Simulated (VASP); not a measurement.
The system is Li2SN2.

```
N S Li
1.0
     0.00000    4.05000    0.00000
     4.05000    0.00000    0.00000
     2.02500    2.02500   -4.76070
N S Li
2 1 2
Cartesian
  2.0250 2.0250 -3.4096
  4.0500 4.0500 -1.3511
  0.0000 0.0000 0.0000
  2.0250 4.0500 -2.3804
  4.0500 2.0250 -2.3804
```

Base run:

```yaml
Program: VASP 6.6.1
Functional: RPBE
Potentials_or_basis: VASP PAW PBE potentials, release 64 (N, S, Li_sv)
Cutoff: 750 eV
k_mesh: 5 × 5 × 5
Occupations: fermi-dirac, width 0.1 eV
Spin: no spin polarisation
```

Its results: band gap on the k mesh 1.00 eV (least direct gap 1.01 eV); pressure 23.0 GPa; largest force 13.544 eV/Å.

Question: The run is repeated on the same cell with these changes: functional from RPBE to PBE. What comes out?

Answer: Band gap on the k mesh 0.99 eV (least direct gap 1.00 eV); pressure 21.4 GPa; largest force 13.248 eV/Å.

PBE binds more tightly than RPBE, so the same cell stands under less pressure.

Caveats: the stress differs along the axes, from -0 to 70 GPa (at least some runs); the PAW data sets were made with another functional, which shifts forces and pressure a little (at least some runs); the stress differs along the axes, from -1 to 67 GPa (at least some runs); forces of over 1 eV/Å act on the atoms, so gaps and moduli don't describe the material at rest (at least some runs).

A k mesh can miss the band edges.

Wall times with 5 atoms in the input: RPBE single point, 66 s; PBE single point, 70 s. They ran on one MPI rank of Intel Xeon 8481C. Launch command: `mpirun -np 1 vasp_std > vasp.out`. Each time covers all that its run computed. The hosts were shared with other jobs, which can slow a run.
